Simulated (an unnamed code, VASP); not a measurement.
Two plane-wave programs on Sn2H

Contents of INCAR:

```
  PREC = Accurate
  ENCUT = 520
  EDIFF = 1E-6
  ISMEAR = 0
  SIGMA = 0.1
  LREAL = False
  LASPH = True
  NELM = 80
  ALGO = Normal
  ISIF = 2
  LWAVE = False
  LCHARG = False
  GGA = PE
  NBANDS = 38
```

KPOINTS

```
Automatic mesh
0
Gamma
  6 6 2
```

The input POSCAR:

```
Sn2H
1.0
    3.6152431700      0.0000000000      0.0000000000
   -1.8076215900      3.1308924300      0.0000000000
    0.0000000000      0.0000000000      9.2988876000
Sn H
4 2
Direct
    0.3333333300      0.6666666700      0.9520462800
    0.6666666700      0.3333333300      0.0479537200
    0.6666666700      0.3333333300      0.4520462800
    0.3333333300      0.6666666700      0.5479537200
    0.3333333300      0.6666666700      0.2500000000
    0.6666666700      0.3333333300      0.7500000000
```

Input for the unnamed code:

```yaml
crystal:
  lattice:
    - [3.61524317, 0.0, 0.0]
    - [-1.80762159, 3.13089243, 0.0]
    - [0.0, 0.0, 9.2988876]
  atoms:
    - { symbol: Sn, position: [0.33333333, 0.66666667, 0.95204628] }
    - { symbol: Sn, position: [0.66666667, 0.33333333, 0.04795372] }
    - { symbol: Sn, position: [0.66666667, 0.33333333, 0.45204628] }
    - { symbol: Sn, position: [0.33333333, 0.66666667, 0.54795372] }
    - { symbol: H, position: [0.33333333, 0.66666667, 0.25] }
    - { symbol: H, position: [0.66666667, 0.33333333, 0.75] }
basis:
  ecutwfc: 420
kpoints:
  mp_grid: { grid: [6, 6, 2] }
hamiltonian:
  xc: pbe
scf:
  occupations: { method: gaussian, width: 0.1 }
  lower_state_search: "off"
output:
  forces: true
  stress: true
  eigenvalues: true
```

Change from the starting cell: species swapped into the TcB2 type (P6_3/mmc, No. 194).

Alike in both runs: task single point; functional PBE; k mesh 6 × 6 × 2; occupations gaussian, width 0.1 eV; no spin polarisation.

```csv
,VASP,unnamed code
version,VASP 6.6.1,unnamed code
potentials or method,"VASP PAW PBE potentials, release 64 (Sn_d, H)","scalar-relativistic, plane waves, PAW"
plane-wave cutoff (eV),520,420
valence electrons in the cell,58,58
```

VASP gave:

| Property | Result |
| --- | --- |
| gap on the k mesh at the Fermi level (eV) | none |
| rms of the force components (eV/Å) | 4.863 |

Problem. What did the unnamed code give for the same quantities?

Solution. gap on the k mesh at the Fermi level (eV): none; rms of the force components (eV/Å): 4.852.

Atom by atom the forces differ by 0.012 eV/Å (rms over components). A gap of «none» marks a metal or a gap that the smearing closes.

How long it took:

- unnamed code: 4.3 s of wall time on 1 thread of an Intel Xeon at 2.7 GHz, started by `dft run input.yaml --threads 1 --pin off --max-ram 2560MiB --backend cpu --events-out ev --progress --plain --runs-dir out`.

Each run was timed once on a host shared with other jobs, which can slow it. A time includes anything else that the run computed. The unnamed code was a development build.
